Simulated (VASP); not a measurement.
# GaN in VASP: single point with PBEsol

Aim: the single point of GaN with PBEsol.

Program: VASP 6.6.1. These are calculated values, not measurements. Logs are shortened: lines on timing, memory, paths and dates and some standing lists are left out, and cuts for length are marked.

### 1 The cell of the first run

The cell holds a slab with vacuum, 18 atoms: a = 3.181 Å, b = 4.498 Å, c = 26.723 Å, α = 90.00°, β = 90.00°, γ = 90.00°.

### 2 Single point, PBEsol

INCAR reads:

```
SYSTEM = GaN
PREC     = Accurate       ! precision mode
ENCUT    = 520            ! plane-wave cutoff, eV
EDIFF    = 1E-6           ! SCF threshold, eV
ISMEAR   = 0              ! smearing method
SIGMA    = 0.03           ! smearing width, eV
LREAL    = .FALSE.        ! projectors in reciprocal space
LASPH    = .TRUE.         ! aspherical terms in the spheres
NELM     = 120            ! most SCF steps
ALGO     = Normal         ! electronic algorithm
ISIF     = 2              ! what is computed and relaxed
LWAVE    = .FALSE.        ! write WAVECAR
LCHARG   = .TRUE.         ! write CHGCAR
LDIPOL   = .TRUE.       
IDIPOL   = 3            
DIPOL    = 0.5 0.5 0.500
GGA      = PS             ! functional
LELF     = .TRUE.         ! ELF
LVHAR    = .TRUE.       
LVACPOTAV= .TRUE.       
NBANDS   = 96             ! bands
GGA_COMPAT= .FALSE.      
NELMDL   = -8
```

KPOINTS reads:

```
Automatic mesh
0
G
  8 6 1
  0 0 0
```

POSCAR reads:

```
GaN
1.0
    3.1807797571      0.0000000000      0.0000000000
    0.0000000000      4.4983018932      0.0000000000
    0.0000000000      0.0000000000     26.7230970369
Ga N
9 9
Direct
    0.0000000000      0.0438848390      0.2698265419
    0.5000000000      0.4966761020      0.3196404550
    0.0000000000     -0.0045277636      0.3814729493
    0.5000000000      0.4937481984      0.4403075092
    0.0000000000     -0.0052659579      0.5000006159
    0.5000000000      0.4937481245      0.5596937370
    0.0000000000     -0.0045278586      0.6185282873
    0.5000000000      0.4966760452      0.6803608054
    0.0000000000      0.0438848478      0.7301747113
    0.5000000000      0.2440343354      0.2607946208
    0.0000000000      0.7416729284      0.3210614482
    0.5000000000      0.2457914170      0.3807650649
    0.0000000000      0.7440417218      0.4405328337
    0.5000000000      0.2446228327      0.5000006214
    0.0000000000      0.7440416561      0.5594684132
    0.5000000000      0.2457913263      0.6192361773
    0.0000000000      0.7416728876      0.6789398045
    0.5000000000      0.2440343181      0.7392066258
```

Potentials or basis: VASP PAW PBE potentials, release 64 (Ga_d, N).

The run is started by

```console
> cat potpaw_PBE.64/Ga_d/POTCAR potpaw_PBE.64/N/POTCAR > POTCAR
> mpirun -np 1 vasp_std > vasp.out
```

OUTCAR:

```text
SYSTEM = GaN
   PREC = Accurate
   ENCUT = 520
   EDIFF = 1E-6
   ISMEAR = 0
   LREAL = .FALSE.
   LASPH = .TRUE.
   NELM = 120
   ISIF = 2
   GGA = PS
   NELMDL = -8

 ion  position               nearest neighbor table
   1  0.000  0.044  0.270-  10 1.84  10 1.84  11 1.93   2 2.91   2 2.91
   2  0.500  0.497  0.320-  11 1.94  11 1.94  10 1.94  12 1.99   1 2.91   1 2.91
   3  0.000  0.995  0.381-  13 1.94  12 1.95  12 1.95  11 1.98
   4  0.500  0.494  0.440-  12 1.94  13 1.95  13 1.95  14 1.95
   5  0.000  0.995  0.500-  14 1.95  14 1.95  13 1.95  15 1.95
   6  0.500  0.494  0.560-  16 1.94  15 1.95  15 1.95  14 1.95
   7  0.000  0.995  0.619-  15 1.94  16 1.95  16 1.95  17 1.98
   8  0.500  0.497  0.680-  17 1.94  17 1.94  18 1.94  16 1.99   9 2.91   9 2.91
   9  0.000  0.044  0.730-  18 1.84  18 1.84  17 1.93   8 2.91   8 2.91
  10  0.500  0.244  0.261-   1 1.84   1 1.84   2 1.94
  11  0.000  0.742  0.321-   1 1.93   2 1.94   2 1.94   3 1.98
  12  0.500  0.246  0.381-   4 1.94   3 1.95   3 1.95   2 1.99
  13  0.000  0.744  0.441-   3 1.94   4 1.95   4 1.95   5 1.95
  14  0.500  0.245  0.500-   5 1.95   5 1.95   6 1.95   4 1.95
  15  0.000  0.744  0.559-   7 1.94   6 1.95   6 1.95   5 1.95
  16  0.500  0.246  0.619-   6 1.94   7 1.95   7 1.95   8 1.99
  17  0.000  0.742  0.679-   9 1.93   8 1.94   8 1.94   7 1.98
  18  0.500  0.244  0.739-   9 1.84   9 1.84   8 1.94

  LATTYP: Found a simple orthorhombic cell.
 ALAT       =     3.1807797571
 B/A-ratio  =     1.4142135692
 C/A-ratio  =     8.4014295480

  Lattice vectors:

 A1 = (   3.1807797571,   0.0000000000,   0.0000000000)
 A2 = (   0.0000000000,   4.4983018932,   0.0000000000)
 A3 = (   0.0000000000,   0.0000000000,  26.7230970369)

Analysis of symmetry for initial positions (statically):
=====================================================================
 Subroutine PRICEL returns:
 Original cell was already a primitive cell.

 Routine SETGRP: Setting up the symmetry group for a
 simple orthorhombic supercell.

 Subroutine GETGRP returns: Found  4 space group operations
 (whereof  4 operations were pure point group operations)
 out of a pool of  8 trial point group operations.

The static configuration has the point symmetry C_2v.

Analysis of symmetry for dynamics (positions and initial velocities):
=====================================================================
 Subroutine PRICEL returns:
 Original cell was already a primitive cell.

 Routine SETGRP: Setting up the symmetry group for a
 simple orthorhombic supercell.

 Subroutine GETGRP returns: Found  4 space group operations
 (whereof  4 operations were pure point group operations)
 out of a pool of  8 trial point group operations.

The dynamic configuration has the point symmetry C_2v.

 Subroutine INISYM returns: Found  4 space group operations
 (whereof  4 operations are pure point group operations),
 and found     1 'primitive' translations

----------------------------------------------------------------------------------------

                                     Primitive cell

  volume of cell :     382.3569

  direct lattice vectors                    reciprocal lattice vectors
     3.180779757  0.000000000  0.000000000     0.314388319  0.000000000  0.000000000
     0.000000000  4.498301893  0.000000000     0.000000000  0.222306111  0.000000000
     0.000000000  0.000000000 26.723097037     0.000000000  0.000000000  0.037420812

  length of vectors
     3.180779757  4.498301893 26.723097037     0.314388319  0.222306111  0.037420812

  position of ions in fractional coordinates (direct lattice)
     0.000000000  0.043884839  0.269826542
     0.500000000  0.496676102  0.319640455
     0.000000000  0.995472236  0.381472949
     0.500000000  0.493748198  0.440307509
     0.000000000  0.994734042  0.500000616
     0.500000000  0.493748125  0.559693737
[... 10 lines left out ...]
     0.000000000  0.741672888  0.678939804
     0.500000000  0.244034318  0.739206626

  ion indices of the primitive-cell ions
   primitive index   ion index
                 1           1
                 2           2
                 3           3
                 4           4
                 5           5
                 6           6
[... 10 lines left out ...]
                17          17
                18          18

----------------------------------------------------------------------------------------

 KPOINTS: Automatic mesh

Automatic generation of k-mesh.
 Grid dimensions read from file:
 generate k-points for:    8    6    1

 Generating k-lattice:

  Cartesian coordinates                     Fractional coordinates (reciprocal lattice)
     0.039298540  0.000000000  0.000000000     0.125000000  0.000000000  0.000000000
     0.000000000  0.037051019  0.000000000     0.000000000  0.166666667  0.000000000
     0.000000000  0.000000000  0.037420812     0.000000000  0.000000000  1.000000000

  Length of vectors
     0.039298540  0.037051019  0.037420812

  Shift w.r.t. Gamma in fractional coordinates (k-lattice)
     0.000000000  0.000000000  0.000000000

 Subroutine IBZKPT returns following result:
 ===========================================

 Found     20 irreducible k-points:

 Following reciprocal coordinates:
            Coordinates               Weight
  0.000000  0.000000  0.000000      1.000000
  0.125000  0.000000  0.000000      2.000000
  0.250000  0.000000  0.000000      2.000000
  0.375000  0.000000  0.000000      2.000000
  0.500000  0.000000  0.000000      1.000000
  0.000000  0.166667  0.000000      2.000000
[... 12 lines left out ...]
  0.375000  0.500000  0.000000      2.000000
  0.500000  0.500000  0.000000      1.000000
   k-points           NKPTS =     20   k-points in BZ     NKDIM =     20   number of bands    NBANDS=     96
   number of dos      NEDOS =    301   number of ions     NIONS =     18
   total plane-waves  NPLWV = 172800
   dimension x,y,z NGX =    24 NGY =   36 NGZ =  200
   dimension x,y,z NGXF=    48 NGYF=   72 NGZF=  400
   ions per type =               9   9
   NGX,Y,Z   is equivalent  to a cutoff of  12.54, 13.30, 12.44 a.u.
   NGXF,Y,Z  is equivalent  to a cutoff of  25.09, 26.61, 24.88 a.u.
 SYSTEM =  GaN
   PREC   = accura    normal or accurate (medium, high low for compatibility)
   ISTART =      0    job   : 0-new  1-cont  2-samecut
   ICHARG =      2    charge: 1-file 2-atom 10-const
   ISPIN  =      1    spin polarized calculation?
   LNONCOLLINEAR =      F non collinear calculations
   LSORBIT =      F    spin-orbit coupling
   LASPH  =      T    aspherical Exc in radial PAW
   ENCUT  =  520.0 eV  38.22 Ry    6.18 a.u.   5.91  8.36 49.69*2*pi/ulx,y,z
   NELM   =    120;   NELMIN=  2; NELMDL= -8     # of ELM steps
   EDIFF  = 0.1E-05   stopping-criterion for ELM
   LREAL  =      F    real-space projection
   EDIFFG = 0.1E-04   stopping-criterion for IOM
   NSW    =      0    number of steps for IOM
   IBRION =     -1    ionic relax: 0-MD 1-quasi-New 2-CG
   NFREE  =      0    steps in history (QN), initial steepest desc. (CG)
   ISIF   =      2    stress and relaxation
   ISYM   =      2    0-nonsym 1-usesym 2-fastsym
   POTIM  = 0.5000    time-step for ionic-motion
   TEBEG  =    0.0;   TEEND  =   0.0 temperature during run
   PSTRESS=    0.0 pullay stress
   NELECT =     162.0000    total number of electrons
   NUPDOWN=      -1.0000    fix difference up-down
   EMIN   =  10.00;   EMAX   =-10.00  energy-range for DOS
   EFERMI =   0.00;   METHOD = LEGACY
   ISMEAR =     0;   SIGMA  =   0.03  broadening in eV -4-tet -1-fermi 0-gaus
   EFERMI_NEDOS =   21; number of points for ismear=-14 and -15
   IALGO  =     38    algorithm
   IMIX   =      4    mixing-type and parameters
     AMIX     =   0.40;   BMIX     =  1.00
     AMIX_MAG =   1.60;   BMIX_MAG =  1.00
  volume/ion in A,a.u.               =      21.24       143.35
  Fermi-wavevector in a.u.,A,eV,Ry     =   1.229580  2.323570 20.570204  1.511867
  Thomas-Fermi vector in A             =   2.364462
   LORBIT       =      0    0 simple, 1 ext, 2 COOP (PROOUT), +10 PAW based schemes
   GGA     = PS    functional components
   LHFCALC =     F    Hartree Fock is set to
   AEXX    =    0.0000 exact exchange contribution
   IVDW    =     0    specifies the selected vdW correction
   LEPSILON=     F    determine dielectric tensor
   LRPA    =     F    only Hartree local field effects (RPA)
 non-spin polarized calculation
 Gauss-broadening in eV      SIGMA  =   0.03
  energy-cutoff  :      520.00
  volume of cell :      382.36
 maximum number of plane-waves:     10368
 NGX is ok and might be reduce to    24
   NGX = 11   NGY = 17   NGZ = 99

 number of electron     161.9999976 magnetization

 dipolmoment           0.000000      0.000000     -0.001395 electrons x Angstroem

 Free energy of the ion-electron system (eV)
  ---------------------------------------------------
  ext. energy  EPLUGINS =         0.00000000
  ---------------------------------------------------
  free energy    TOTEN  =      -114.62141767 eV

  energy without entropy =     -114.62141767  energy(sigma->0) =     -114.62141767

 E-fermi :   0.3395     XC(G=0):  -6.9237

 val. band max:        0.1412493666   @ k =   0.0000   0.0000   0.0000
 cond. band min:       1.7058200819   @ k =   0.0000   0.0000   0.0000
 fundamental gap:      1.5645707153
 Fermi energy:         0.3395223185

 k-point     1 :       0.0000    0.0000    0.0000
  band No.  band energies     occupation
      1     -15.9129      2.00000
      2     -15.7072      2.00000
      3     -15.4542      2.00000
      4     -15.1819      2.00000
      5     -14.9513      2.00000
      6     -14.8737      2.00000
[... 85 lines left out ...]
     92       6.0624      0.00000
     93       6.5200      0.00000

 k-point     2 :       0.1250    0.0000    0.0000
  band No.  band energies     occupation
      1     -15.7973      2.00000
      2     -15.6027      2.00000
      3     -15.3707      2.00000
      4     -15.1265      2.00000
      5     -14.9199      2.00000
      6     -14.8502      2.00000
[... 1813 lines left out ...]
     92       6.9720      0.00000
     93       7.1255      0.00000
 [bands above 93 left out]

------------------------ aborting loop because EDIFF is reached ----------------------------------------

  FORCE on cell =-STRESS in cart. coord.  units (eV):
  Direction    XX          YY          ZZ          XY          YZ          ZX
  --------------------------------------------------------------------------------------
  -------------------------------------------------------------------------------------
  Total        1.2132278     -0.0159053     -0.1842997      0.0000000      0.0000000      0.0000000
  in kB        5.0837471     -0.0666474     -0.7722649      0.0000000      0.0000000      0.0000000
  external PRESSURE =       1.4149449 kB  Pullay stress =       0.0000000 kB

 VOLUME and BASIS-vectors are now :
 -----------------------------------------------------------------------------
  energy-cutoff  :      520.00
  volume of cell :      382.36
      direct lattice vectors                 reciprocal lattice vectors
     3.180779757  0.000000000  0.000000000     0.314388319  0.000000000  0.000000000
     0.000000000  4.498301893  0.000000000     0.000000000  0.222306111  0.000000000
     0.000000000  0.000000000 26.723097037     0.000000000  0.000000000  0.037420812

 POSITION                                       TOTAL-FORCE (eV/Angst)
 -----------------------------------------------------------------------------------
      0.00000      0.19741      7.21060         0.000000      0.028594     -0.005000
      1.59039      2.23420      8.54178         0.000000      0.007556     -0.003595
      0.00000      4.47793     10.19414         0.000000      0.005613      0.012408
      1.59039      2.22103     11.76638        -0.000000      0.001575     -0.000427
      0.00000      4.47461     13.36156         0.000000      0.001391     -0.000000
      1.59039      2.22103     14.95675        -0.000000      0.001575      0.000427
[... 10 lines left out ...]
      0.00000      3.33627     18.14337         0.000000     -0.008327      0.007780
      1.59039      1.09774     19.75389         0.000000     -0.030273     -0.007119
 -----------------------------------------------------------------------------------
    total drift:                                0.000000     -0.000597     -0.325021

  FREE ENERGIE OF THE ION-ELECTRON SYSTEM (eV)
  ---------------------------------------------------
  free  energy   TOTEN  =      -114.6214176737 eV

  energy  without entropy=     -114.6214176737  energy(sigma->0) =     -114.62141767

 vacuum level on the upper side and lower side of the slab         5.952         5.970
```

It took 54 min on 1 thread of Intel Xeon 8259CL, shared host; peak memory 0.74 GiB.

Results:

| Item | Value |
| --- | --- |
| Free energy | -114.6214 eV |
| Largest force | 0.031 eV/Å |
| Band gap on the k mesh | 1.56 eV |

Forces on the atoms (eV/Å):
```
Ga   0.000  0.029 -0.005
Ga   0.000  0.008 -0.004
Ga   0.000  0.006  0.012
Ga   0.000  0.002  0.000
Ga   0.000  0.001  0.000
Ga   0.000  0.002  0.000
Ga   0.000  0.006 -0.012
Ga   0.000  0.008  0.004
Ga   0.000  0.029  0.005
N    0.000 -0.030  0.007
N    0.000 -0.008 -0.008
N    0.000 -0.004  0.008
N    0.000  0.000  0.000
N    0.000 -0.002  0.000
N    0.000  0.000  0.000
N    0.000 -0.004 -0.008
N    0.000 -0.008  0.008
N    0.000 -0.030 -0.007
```

Levels at points of the mesh, in eV from the valence-band top:
```tsv
k point	band 77	band 78	band 79	band 80	band 81	band 82	band 83	band 84	band 85	band 86
(0.00, 0.00, 0.00)	-0.43	-0.25	-0.17	-0.06	0.00	1.56	2.17	3.15	3.40	3.88
(0.50, 0.00, 0.00)	-1.96	-1.61	-1.55	-0.36	-0.28	2.70	2.88	3.46	3.92	4.37
(0.00, 0.50, 0.00)	-1.21	-1.12	-1.07	-0.27	-0.26	3.46	3.49	4.37	4.57	4.59
(0.50, 0.50, 0.00)	-1.34	-1.32	-1.21	-0.34	-0.21	3.23	3.36	4.88	5.16	5.73
```

Caveat: the PAW data sets were made with another functional, which shifts forces and pressure a little.
